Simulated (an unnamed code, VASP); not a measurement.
## Two plane-wave programs on Al3Ru2

POSCAR

```
Al3Ru2
1.0
   -1.5846213069      1.5873752600      7.0880715461
    1.5142696885     -1.4235815344      7.0376275691
    1.6072217161      1.4461819435     -7.0527840329
Al Ru
3 2
Direct
   -0.0326538363      0.0178433993     -0.0249130608
    0.8638062220      0.7529634263      0.0016917134
    0.2031287585      0.1825306051      0.0003583631
    0.6469758986      0.5900457088      0.0291984464
    0.3592498203      0.3750955108     -0.0424644107
```

File INCAR.step1:

```
SYSTEM = Al3Ru2
PREC = Accurate
ENCUT = 520
ISMEAR = 0
SIGMA = 0.1
LREAL = .FALSE.
LASPH = .TRUE.
NELM = 80
NBANDS = 26
GGA = PE
ALGO = Normal
EDIFF = 1E-4
LWAVE = .TRUE.
LCHARG = .FALSE.
```

INCAR.step2

```
SYSTEM = Al3Ru2
PREC = Accurate
ENCUT = 520
EDIFF = 1E-6
ISMEAR = 0
SIGMA = 0.1
LREAL = .FALSE.
LASPH = .TRUE.
NELM = 80
ALGO = Normal
ISIF = 2
LWAVE = .FALSE.
LCHARG = .FALSE.
METAGGA = R2SCAN
LMIXTAU = .TRUE.
NBANDS = 26
ISTART = 1
```

KPOINTS

```
Automatic mesh
0
G
  6 6 8
  0 0 0
```

Input for the unnamed code:

```yaml
crystal:
  lattice:
    - [-1.5846213069, 1.58737526, 7.0880715461]
    - [1.5142696885, -1.4235815344, 7.0376275691]
    - [1.6072217161, 1.4461819435, -7.0527840329]
  atoms:
    - { symbol: Al, position: [-0.0326538363, 0.0178433993, -0.0249130608] }
    - { symbol: Al, position: [0.863806222, 0.7529634263, 0.0016917134] }
    - { symbol: Al, position: [0.2031287585, 0.1825306051, 0.0003583631] }
    - { symbol: Ru, position: [0.6469758986, 0.5900457088, 0.0291984464] }
    - { symbol: Ru, position: [0.3592498203, 0.3750955108, -0.0424644107] }
basis:
  ecutwfc: 500
kpoints:
  mp_grid: { grid: [6, 6, 8] }
hamiltonian:
  xc: r2scan
scf:
  occupations: { method: gaussian, width: 0.1 }
output:
  forces: true
  stress: true
  eigenvalues: true
```

Change from the starting cell: kmesh displaced: [6, 6, 8] Gamma-centred.

Alike in both runs: task single point; functional r2SCAN; k mesh 6 × 6 × 8; occupations gaussian, width 0.1 eV; no spin polarisation.

```csv
,VASP,unnamed code
version,VASP 6.6.1,unnamed code
potentials or method,"VASP PAW PBE potentials, release 64 (Al, Ru_pv)","scalar-relativistic, plane waves, PAW"
plane-wave cutoff (eV),520,500
valence electrons in the cell,37,41
```

|  | VASP | unnamed code | unnamed code less VASP |
| --- | --- | --- | --- |
| gap on the k mesh at the Fermi level (eV) | none | none | - |
| pressure (GPa) | 7.5 | 7.5 | -0.05 |
| traceless stress, the component that is largest in VASP (GPa) | -5.73 | -5.70 | +0.028 |
| rms of the force components (eV/Å) | 1.387 | 1.371 | -0.0152 |

VASP's potentials were made for PBE, not for r2SCAN. Atom by atom the forces differ by 0.017 eV/Å (rms over components). A gap of «none» marks a metal or a gap that the smearing closes. VASP's potentials hold 37 valence electrons a cell and the unnamed code's 41, so a difference there can come from the potentials and not from the codes.

How long it took:

- unnamed code: 26 s of wall time on 1 thread of an Intel Xeon 6975P-C (Granite Rapids), started by `dft run input.yaml --threads 1 --pin off --max-ram 2560MiB --backend cpu --events-out ev --progress --plain --runs-dir out`.

Each run was timed once on a shared host, so it is rough. A time includes anything else that the run computed. The unnamed code was a development build. These times show the scale of the cost.
